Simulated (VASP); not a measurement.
**CoO: phonons with PBE+U**

Crystal: CoO.

```xyz
2
Lattice="1.5266 0.8814 2.4568 -1.5266 0.8814 2.4568 0.0000 -1.7628 2.4568" Properties=species:S:1:pos:R:3 pbc="T T T"
Co    0.0000    0.0000    0.0000
O     0.0000    0.0000    3.6852
```

```yaml
Program: VASP 6.6.1
Task: phonons
Functional: PBE
Potentials_or_basis: VASP PAW PBE potentials, release 64 (Co, O)
Cutoff: 520 eV
k_mesh: 12 × 12 × 12
Occupations: gaussian, width 0.02 eV
Spin: collinear spin, ferromagnetic start
Starting_moments: "[2.87, 0.25] μB"
Hubbard_terms: Co d U = 3.32 eV
Dipole_correction: no
Further_INCAR_settings: ALGO = Normal; EDIFF = 1e-08; NBANDS = 18; IBRION = 6; POTIM = 0.015; NSW = 1
```

The net moment is 3.00 μB per cell, the site moments are Co +2.73; O +0.25 μB and the valence electrons inside the program's atomic spheres are Co 7.76; O 4.99. The highest phonon frequency at Γ, LO-TO splitting left out is 291 cm⁻¹.

Phonon frequencies in cm⁻¹ (negative: imaginary):
```
              q point        frequencies
(0.000, 0.000, 0.000)  0 0 0 263 291 291
```

Eigenvalues of the final occupation matrices:
| site | spin | trace | eigenvalues |
| --- | --- | --- | --- |
| site 1 d | 1 | 4.92 | 0.97 0.97 0.97 1.01 1.01 |
| site 1 d | 2 | 2.23 | 0.12 0.12 0.51 0.51 0.96 |

It took 16 min on 1 thread of AMD EPYC 9R45 (Zen 5) (shared host), peak memory 0.5 GiB.

Caveat: the cell stands under pressure or tension, which shifts response properties; a cell with one magnetic atom can't hold antiferromagnetic order, which such compounds often take. The state reached can hang on the start; a lower one may exist.
